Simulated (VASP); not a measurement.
Set up this calculation in VASP 6.6.1, as the native input.

| Quantity | Value |
| --- | --- |
| Task | single point |
| Functional | r2SCAN |
| Potentials or basis | VASP PAW PBE potentials, release 64 (Au) |
| Cutoff | 520 eV |
| k mesh | 16 × 16 × 16 |
| Occupations | gaussian, width 0.1 eV |
| Spin | no spin polarisation |
| Dipole correction | no |
| Further INCAR settings | ALGO = Normal; EDIFF = 1e-07; NBANDS = 18 |

Au:

```xyz
2
Lattice="3.2099 0.0000 0.0000 0.0000 3.2099 0.0000 0.0000 0.0000 3.4262" Properties=species:S:1:pos:R:3 pbc="T T T"
Au    0.0000    0.0000    0.0000
Au    1.6049    1.6049    1.7131
```

This cell differs from its parent crystal: biaxial strain in the a-b plane: -2.0 %, then relaxed in part.

The input as run:

POSCAR

```
Au
1.0
    3.2098684447      0.0000000000      0.0000000000
    0.0000000000      3.2098684447      0.0000000000
    0.0000000000      0.0000000000      3.4261881553
Au
2
Direct
    0.0000000000      0.0000000000      0.0000000000
    0.5000000000      0.5000000000      0.5000000000
```

INCAR.step1

```
SYSTEM = Au
  PREC = Accurate
  ENCUT = 520
  ISMEAR = 0
  SIGMA = 0.1
  LREAL = .FALSE.
  LASPH = .TRUE.
  NELM = 100
  NBANDS = 18
  GGA = PE
  ALGO = Normal
  EDIFF = 1E-4
  LWAVE = .TRUE.
  LCHARG = .FALSE.
```

INCAR.step2

```
SYSTEM = Au
  PREC = Accurate
  ENCUT = 520
  EDIFF = 1E-7
  ISMEAR = 0
  SIGMA = 0.1
  LREAL = .FALSE.
  LASPH = .TRUE.
  NELM = 100
  ALGO = Normal
  ISIF = 2
  LWAVE = .FALSE.
  LCHARG = .FALSE.
  METAGGA = R2SCAN
  LMIXTAU = .TRUE.
  NBANDS = 18
  ISTART = 1
```

KPOINTS

```
Automatic mesh
0
G
  16 16 16
  0 0 0
```

Potentials or basis: VASP PAW PBE potentials, release 64 (Au).

Launch:

```bash
$ cat potpaw_PBE.64/Au/POTCAR > POTCAR
$ cp INCAR.step1 INCAR
$ mpirun -np 1 vasp_std > vasp.out
$ cp INCAR.step2 INCAR
$ mpirun -np 1 vasp_std > vasp.out
```

It gave:

* Pressure: -0.1 GPa
* Band gap on the k mesh: zero (bands 11 and 12 overlap by 5.86 eV)

Caveat: the cell differs from its parent crystal (biaxial strain in the a-b plane: -2.0 %, then relaxed in part); the PAW data sets were made with another functional, which shifts forces and pressure a little; spin-orbit coupling is left out, which moves the levels of the heavy elements.

It took 6 min on 1 thread of AMD EPYC 9R45 (Zen 5) (shared host), peak memory 0.29 GiB.
